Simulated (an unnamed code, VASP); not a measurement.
## One calculation of In3GaP4, two programs

```
In Ga P
1.0
     5.84617    0.00000    0.00000
     0.00000    5.84617    0.00000
     0.00000    0.00000    5.84617
In Ga P
3 1 4
Direct
  0.50000 0.00000 0.50000
  0.50000 0.50000 0.00000
  0.00000 0.50000 0.50000
  0.00000 0.00000 0.00000
  0.23903 0.76097 0.76097
  0.23903 0.23903 0.23903
  0.76097 0.76097 0.23903
  0.76097 0.23903 0.76097
```

Alike in both runs: functional PBE; k mesh 6 × 6 × 6; occupations gaussian, width 0.02 eV; no spin polarisation.

The unnamed code relaxed the structure, and its values are those at the end. VASP's run is a single point on that final structure, the one shown.

```csv
,VASP,unnamed code
version,VASP 6.6.1,unnamed code
potentials or method,"VASP PAW PBE potentials, release 64 (In_d, Ga_d, P)","scalar-relativistic, plane waves, PAW"
plane-wave cutoff (eV),520,420
valence electrons in the cell,72,72
```

|  | VASP | unnamed code | unnamed code less VASP |
| --- | --- | --- | --- |
| gap on the k mesh at the Fermi level (eV) | 0.61 | 0.62 | +0.003 |
| least direct gap on the mesh (eV) | 0.61 | 0.62 | +0.003 |
| pressure (GPa) | 0.0 | 0.0 | +0.03 |
| rms of the force components (eV/Å) | 0.008 | 0.006 | -0.0014 |

How long it took:

- unnamed code: 10 s of wall time on 4 threads of an Arm Neoverse V2, started by `dft run input.yaml --threads 4 --pin off --max-ram 8192MiB --backend cpu --events-out ev --progress --plain --runs-dir out`.

Each run was timed once on a host shared with other jobs, which can slow it. The unnamed code's time covers its whole relaxation, of 2 steps. The unnamed code was a development build. These times show the scale of the cost.
